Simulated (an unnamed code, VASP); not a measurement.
# Two plane-wave programs on Ag

Contents of POSCAR:

```
Ag
1.0
    2.9036957658      0.0000000000      0.0000000000
   -1.4518478829      2.5146742980      0.0000000000
    0.0000000000      0.0000000000      4.7478463295
Ag
2
Direct
    0.3333333333      0.6666666667      0.2500000000
    0.6666666667      0.3333333333      0.7500000000
```

Contents of INCAR.step1:

```
SYSTEM = Ag
PREC = Accurate
ENCUT = 520
ISMEAR = 0
SIGMA = 0.15
LREAL = .FALSE.
LASPH = .TRUE.
NELM = 100
NBANDS = 18
GGA = PE
ALGO = Normal
EDIFF = 1E-4
LWAVE = .TRUE.
LCHARG = .FALSE.
```

The input INCAR.step2:

```
SYSTEM = Ag
PREC = Accurate
ENCUT = 520
EDIFF = 1E-6
ISMEAR = 0
SIGMA = 0.15
LREAL = .FALSE.
LASPH = .TRUE.
NELM = 100
ALGO = Normal
ISIF = 2
LWAVE = .FALSE.
LCHARG = .FALSE.
METAGGA = R2SCAN
LMIXTAU = .TRUE.
NBANDS = 18
ISTART = 1
```

The input KPOINTS:

```
regular mesh
0
G
  24 24 14
  0 0 0
```

Input for the unnamed code:

```yaml
crystal:
  lattice:
    - [2.9036957658, 0.0, 0.0]
    - [-1.4518478829, 2.514674298, 0.0]
    - [0.0, 0.0, 4.7478463295]
  atoms:
    - { symbol: Ag, position: [0.3333333333, 0.6666666667, 0.25] }
    - { symbol: Ag, position: [0.6666666667, 0.3333333333, 0.75] }
basis:
  ecutwfc: 500
kpoints:
  mp_grid: { grid: [24, 24, 14] }
hamiltonian:
  xc: r2scan
scf:
  occupations: { method: gaussian, width: 0.15 }
output:
  forces: true
  stress: true
  eigenvalues: true
```

Alike in both runs: task single point; functional r2SCAN; k mesh 24 × 24 × 14; occupations gaussian, width 0.15 eV; no spin polarisation.

|  | VASP | unnamed code |
| --- | --- | --- |
| version | VASP 6.6.1 | unnamed code |
| potentials or method | VASP PAW PBE potentials, release 64 (Ag) | scalar-relativistic, plane waves, PAW |
| plane-wave cutoff (eV) | 520 | 500 |
| valence electrons in the cell | 22 | 38 |

VASP gave:

- gap on the k mesh at the Fermi level (eV): none
- pressure (GPa): 0.0
- traceless stress, the component that is largest in VASP (GPa): 0.36

Which values does the unnamed code return?

gap on the k mesh at the Fermi level (eV): none; pressure (GPa): -0.1; traceless stress, the component that is largest in VASP (GPa): 0.36.

VASP's potentials were made for PBE, not for r2SCAN. A gap of «none» marks a metal or a gap that the smearing closes. The functional is the same, so the differences come from potentials, cutoffs and numerics. VASP's potentials hold 22 valence electrons a cell and the unnamed code's 38, so a difference there can come from the potentials and not from the codes.

How long it took:

|  | unnamed code | VASP |
| --- | --- | --- |
| wall time | 24 s | not given |
| run on | 1 thread | 1 core |
| processor | Intel Xeon Platinum 8488C (Sapphire Rapids) | Intel Xeon Platinum 8375C (Ice Lake) |
| launch command | `dft run input.yaml --threads 1 --pin off --max-ram 2560MiB --backend cpu --events-out ev --progress --plain --runs-dir out` | `mpirun -np 1 vasp_std > vasp.out` |

Each time is that of a single run on a shared host, so it is rough. A time includes anything else that the run computed. The unnamed code was a development build.
